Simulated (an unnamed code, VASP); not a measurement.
One calculation of V2O5, two programs

Contents of INCAR:

```
PREC = Accurate ; ENCUT = 520
EDIFF = 1E-6 ; ISMEAR = 0
SIGMA = 0.02 ; LREAL = False
LASPH = True ; NELM = 80
ALGO = Normal ; ISIF = 2
LWAVE = False ; LCHARG = False
GGA = PS ; NBANDS = 37
KPAR = 2
```

Contents of KPOINTS:

```
Automatic mesh
0
Gamma
  10 10 6
```

Contents of POSCAR:

```
V2O5
1.0
    5.5171757326     -1.4283720495      0.1701641213
    5.5171757326      1.4283720495      0.1701641213
   -0.4901448049      0.0000000000      5.8914393762
V O
2 5
Direct
    0.1446405857      0.1446405857      0.3797982451
    0.8553594143      0.8553594143      0.6202017549
    0.0000000000      0.0000000000      0.5000000000
    0.6215832580      0.6215832580      0.2029669846
    0.3784167420      0.3784167420      0.7970330154
    0.3107273458      0.3107273458      0.3840271369
    0.6892726542      0.6892726542      0.6159728631
```

Input for the unnamed code:

```yaml
crystal:
  lattice:
    - [5.5171757326, -1.4283720495, 0.1701641213]
    - [5.5171757326, 1.4283720495, 0.1701641213]
    - [-0.4901448049, 0.0, 5.8914393762]
  atoms:
    - { symbol: V, position: [0.1446405857, 0.1446405857, 0.3797982451] }
    - { symbol: V, position: [0.8553594143, 0.8553594143, 0.6202017549] }
    - { symbol: O, position: [0.0, 0.0, 0.5] }
    - { symbol: O, position: [0.621583258, 0.621583258, 0.2029669846] }
    - { symbol: O, position: [0.378416742, 0.378416742, 0.7970330154] }
    - { symbol: O, position: [0.3107273458, 0.3107273458, 0.3840271369] }
    - { symbol: O, position: [0.6892726542, 0.6892726542, 0.6159728631] }
basis:
  ecutwfc: 420
kpoints:
  mp_grid: { grid: [10, 10, 6] }
hamiltonian:
  xc: pbesol
scf:
  occupations: { method: gaussian, width: 0.02 }
output:
  forces: false
  stress: false
  eigenvalues: true
  eigenstates:
    kpoints:
      - [0.0, 0.0, 0.494792]
      - [0.017561716, 0.017561716, 0.493231821]
      - [-0.017561716, -0.017561716, 0.496352179]
      - [-0.004546649, 0.004546649, 0.494792]
      - [0.004546649, -0.004546649, 0.494792]
      - [0.000541649, 0.000541649, 0.513545034]
      - [-0.000541649, -0.000541649, 0.476038966]
      - [0.009203042, 0.015632975, 0.493688787]
      - [-0.009203042, -0.015632975, 0.495895213]
      - [0.012801012, 0.012801012, 0.506949184]
      - [-0.012801012, -0.012801012, 0.482634816]
      - [-0.002831963, 0.00359797, 0.508052397]
      - [0.002831963, -0.00359797, 0.481531603]
      - [0.007826973, 0.013076992, 0.504718299]
      - [-0.007826973, -0.013076992, 0.484865701]
      - [0.28125, -0.283854, -0.486979]
      - [0.298811716, -0.266292284, -0.488539179]
      - [0.263688284, -0.301415716, -0.485418821]
      - [0.276703351, -0.279307351, -0.486979]
      - [0.285796649, -0.288400649, -0.486979]
      - [0.281791649, -0.283312351, -0.468225966]
      - [0.280708351, -0.284395649, -0.505732034]
      - [0.290453042, -0.268221025, -0.488082213]
      - [0.272046958, -0.299486975, -0.485875787]
      - [0.294051012, -0.271052988, -0.474821816]
      - [0.268448988, -0.296655012, -0.499136184]
      - [0.278418037, -0.28025603, -0.473718603]
      - [0.284081963, -0.28745197, -0.500239397]
      - [0.289076973, -0.270777008, -0.477052701]
      - [0.273423027, -0.296930992, -0.496905299]
    e_range: [-2.920766, 2.920766]
checkpoint:
  read: start.run
  write: ck
  compress: false
  write_wavefunctions: false
  write_every: 100000
```

Alike in both runs: task single point; functional PBEsol; k mesh 10 × 10 × 6; occupations gaussian, width 0.02 eV; no spin polarisation.

```csv
,VASP,unnamed code
version,VASP 6.6.1,unnamed code
potentials or method,"VASP PAW PBE potentials, release 64 (V_sv, O)","scalar-relativistic, plane waves, PAW"
plane-wave cutoff (eV),520,420
valence electrons in the cell,56,56
```

VASP gave:

| Property | Result |
| --- | --- |
| gap on the k mesh at the Fermi level (eV) | 1.44 |
| least direct gap on the mesh (eV) | 1.55 |

Q: Which values does the unnamed code return?

A: gap on the k mesh at the Fermi level (eV): 1.45; least direct gap on the mesh (eV): 1.56.

VASP's potentials were made for PBE, not for PBEsol. With one functional, cell and mesh, what is left measures potentials, basis and numerics.

How long it took:

|  | unnamed code | VASP |
| --- | --- | --- |
| wall time | 12 s | not given |
| run on | 2 threads | 2 cores (one MPI rank each) |
| processor | Intel Xeon Platinum 8375C (Ice Lake) | Intel Xeon 6975P-C (Granite Rapids) |
| launch command | `dft run input.yaml --threads 2 --pin off --max-ram 5120MiB --backend cpu --events-out ev --progress --plain --runs-dir out` | `mpirun -np 2 vasp_std > vasp.out` |

Each run was timed once on a shared host, so it is rough. A time includes anything else that the run computed. The unnamed code was a development build. These times show the scale of the cost.
